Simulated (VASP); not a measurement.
The system is Si2B3.

```
Si B
1.0
     1.58610   -9.49385    0.00000
     1.58610    9.49385    0.00000
     0.00000    0.00000    3.09652
Si B
4 6
Cartesian
  1.5861 3.8678 0.7741
  1.5861 -3.8678 2.3224
  1.5861 -1.3736 0.7741
  1.5861 1.3736 2.3224
  1.5861 -9.0457 0.7741
  1.5861 9.0457 2.3224
  1.5861 6.2413 0.7741
  1.5861 -6.2413 2.3224
  1.5861 -7.2419 0.7741
  1.5861 7.2419 2.3224
```

The cell was generated, and may not be a known phase.

```yaml
Program: VASP 6.6.1
Task: relaxation of cell and atoms
Functional: PBE
Potentials_or_basis: VASP PAW PBE potentials, release 64 (Si, B)
Cutoff: 500 eV
k_mesh: 5 × 5 × 5
Occupations: gaussian, width 0.2 eV
Spin: no spin polarisation
```

At the start: pressure -2.0 GPa; volume 9.33 Å³/atom.

Task: How do energy, volume and symmetry change on relaxing?

Result: Over 26 steps the energy falls by 178.9 meV/atom and the volume is 9.59 Å³/atom (+2.9 %); space group Cmcm (No. 63, to 0.1 Å) before and after.

The path:
```tsv
step	energy change (eV)	largest force (eV/Å)	pressure (GPa)	volume (Å³)
1	0.0000	0.9804	-2.05	93.26
2	-0.4346	0.4014	0.92	91.57
3	-0.5037	0.6331	3.00	90.77
4	-0.6756	0.6649	1.68	92.46
5	-0.7108	0.8943	1.77	93.30
6	-0.8453	1.3856	1.46	94.87
7	-0.6880	3.3575	2.44	97.63
8	-0.8945	2.1880	1.10	95.92
9	-0.9708	2.1875	0.61	96.59
10	-1.0498	2.0872	0.07	97.87
11	-0.9991	1.5213	0.57	100.25
12	-1.0669	2.0028	0.00	98.44
13	-1.0660	1.7518	0.13	99.43
14	-1.0742	1.9119	0.00	98.82
15	-1.1872	1.4515	-0.54	98.77
16	-1.3959	0.8329	-1.39	98.64
17	-1.3374	2.2159	-1.31	98.33
18	-1.4351	1.1514	-1.59	98.51
19	-1.5344	1.0599	-1.68	98.01
20	-1.6648	0.9012	-1.21	96.70
21	-1.6676	0.8799	-0.96	96.44
22	-1.7271	0.4112	-0.30	95.86
23	-1.7525	0.3044	0.70	95.14
24	-1.7730	0.2413	0.60	95.32
25	-1.7823	0.1654	0.52	95.53
26	-1.7888	0.0673	0.04	95.93
```

Final structure:
```
CELL_PARAMETERS angstrom
1.86650 -8.52878 0.00000
1.86650 8.52878 0.00000
0.00000 0.00000 3.01316
ATOMIC_POSITIONS crystal
Si 0.30239 0.69761 0.25000
Si 0.69761 0.30239 0.75000
Si 0.55949 0.44051 0.25000
Si 0.44051 0.55949 0.75000
B 0.97252 0.02748 0.25000
B 0.02748 0.97252 0.75000
B 0.18280 0.81720 0.25000
B 0.81720 0.18280 0.75000
B 0.86906 0.13094 0.25000
B 0.13094 0.86906 0.75000
```

Caveat: the k points lie up to 0.42 Å⁻¹ apart in the final cell, too coarse for converged energies and pressures of a metal; the relaxation stopped at a loose force limit of 0.08 eV/Å, so its end isn't a converged minimum.

Timing: the PBE cell relaxation behind this (10 atoms in its input) needed 19 min (wall time) on one MPI rank of Intel Xeon 6975P-C (Granite Rapids). The command was `mpirun -np 1 vasp_std > vasp.out`. The host was shared with other jobs.
